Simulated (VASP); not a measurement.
Set up this calculation in VASP 6.6.1, as the native input.

| Item | Value |
| --- | --- |
| Task | single point |
| Functional | r2SCAN |
| Potentials or basis | VASP PAW PBE potentials, release 64 (Cs_sv, Pb_d, I, Br) |
| Cutoff | 520 eV |
| k mesh | 4 × 4 × 4 |
| Occupations | gaussian, width 0.01 eV |
| Spin | no spin polarisation |
| Dipole correction | no |
| Further INCAR settings | ALGO = Normal; EDIFF = 1e-07; NBANDS = 30 |

CsPbI2Br:

```
Cs Pb I Br
1.0
     6.39058    0.00000    0.00000
     0.00000    6.39058    0.00000
     0.00000    0.00000    5.92424
Cs Pb I Br
1 1 2 1
Cartesian
  3.1953 3.1953 2.9621
  0.0000 0.0000 0.0000
  0.0000 3.1953 0.0000
  3.1953 0.0000 0.0000
  0.0000 0.0000 2.9621
```

This cell differs from its parent crystal: biaxial xy strain +0.4%.

These files were run (other wordings do the same):

POSCAR

```
CsPbI2Br
1.0
    6.3905788231      0.0000000000      0.0000000000
    0.0000000000      6.3905788231      0.0000000000
    0.0000000000      0.0000000000      5.9242421599
Cs Pb I Br
1 1 2 1
Direct
    0.5000000000      0.5000000000      0.5000000000
    0.0000000000      0.0000000000      0.0000000000
    0.0000000000      0.5000000000      0.0000000000
    0.5000000000      0.0000000000      0.0000000000
    0.0000000000      0.0000000000      0.5000000000
```

INCAR.step1

```
SYSTEM = CsPbI2Br
PREC = Accurate
ENCUT = 520
ISMEAR = 0
SIGMA = 0.01
LREAL = .FALSE.
LASPH = .TRUE.
NELM = 100
NBANDS = 30
GGA = PE
ALGO = Normal
EDIFF = 1E-4
LWAVE = .TRUE.
LCHARG = .FALSE.
```

INCAR.step2

```
SYSTEM = CsPbI2Br
PREC = Accurate
ENCUT = 520
EDIFF = 1E-7
ISMEAR = 0
SIGMA = 0.01
LREAL = .FALSE.
LASPH = .TRUE.
NELM = 100
ALGO = Normal
ISIF = 2
LWAVE = .FALSE.
LCHARG = .FALSE.
METAGGA = R2SCAN
LMIXTAU = .TRUE.
NBANDS = 30
ISTART = 1
```

KPOINTS

```
Automatic mesh
0
G
  4 4 4
  0 0 0
```

Potentials or basis: VASP PAW PBE potentials, release 64 (Cs_sv, Pb_d, I, Br).

Run with:

```sh
$ cat potpaw_PBE.64/Cs_sv/POTCAR potpaw_PBE.64/Pb_d/POTCAR potpaw_PBE.64/I/POTCAR potpaw_PBE.64/Br/POTCAR > POTCAR
$ cp INCAR.step1 INCAR
$ mpirun -np 1 vasp_std > vasp.out
$ cp INCAR.step2 INCAR
$ mpirun -np 1 vasp_std > vasp.out
```

Results of the run:

```
Pressure               : -0.1 GPa
Band gap on the k mesh : 1.77 eV
```

Caveat: the cell differs from its parent crystal (biaxial xy strain +0.4%); the PAW data sets were made with another functional, which shifts forces and pressure a little; spin-orbit coupling is left out, which moves the levels of the heavy elements.

Run time: 6.6 min on 1 thread of Intel(R) Xeon(R) Platinum 8259CL CPU @ 2.50GHz (Skylake/Cascade Lake) (shared host), peak memory 0.46 GiB.
